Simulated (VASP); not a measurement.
Here is a VASP 6.6.1 calculation.

INCAR

```
ALGO     = Normal         # electronic algorithm
EDIFF    = 1E-7           # SCF threshold, eV
ENCUT    = 520            # plane-wave cutoff, eV
GGA      = PE             # functional
ISIF     = 2              # what is computed and relaxed
ISMEAR   = 0              # smearing method
ISPIN    = 2              # spin polarisation
LASPH    = T              # aspherical terms in the spheres
LCHARG   = F              # write CHGCAR
LMAXMIX  = 4              # l up to which the mixer works
LORBIT   = 11             # projections on sites
LREAL    = F              # projectors in reciprocal space
LWAVE    = F              # write WAVECAR
MAGMOM   = 0.72 0 0 0 0   # initial moments
NBANDS   = 36             # bands
NELM     = 150            # most SCF steps
PREC     = Accurate       # precision mode
SIGMA    = 0.1            # smearing width, eV
```

The input KPOINTS:

```
k-points
0
Gamma
  12 12 4
```

File POSCAR:

```
VGa2N2
1.0
    2.9295670932      0.0000000000      0.0000000000
   -1.4647835466      2.5370795248      0.0000000000
    0.0000000000      0.0000000000      8.4154271116
V Ga N
1 2 2
Direct
    0.0000000000      0.0000000000      0.0000000000
    0.3333333333      0.6666666667      0.6821943904
    0.6666666667      0.3333333333      0.3178056096
    0.3333333333      0.6666666667      0.1389325533
    0.6666666667      0.3333333333      0.8610674467
```

Potentials or basis: VASP PAW PBE potentials, release 64 (V_sv, Ga_d, N).

Command:

```bash
$ cat potpaw_PBE.64/V_sv/POTCAR potpaw_PBE.64/Ga_d/POTCAR potpaw_PBE.64/N/POTCAR > POTCAR
$ mpirun -np 1 vasp_std > vasp.out
```

Predict the largest force.

0.123 eV/Å.

Predict the pressure.

-0.3 GPa.

Estimate the net moment.

0.00 μB per cell.

Forces in eV/Å, atoms in the order of the input:
```
V    0.000  0.000  0.000
Ga   0.000  0.000 -0.123
Ga   0.000  0.000  0.123
N    0.000  0.000  0.057
N    0.000  0.000 -0.057
```

Caveat: the moments typed at the start vanished in this run.

Cost: the PBE single point behind this (5 atoms in its input) took 9.7 min (wall time) on one MPI rank of AMD EPYC (Zen 3). The host was shared, so the time is rough.
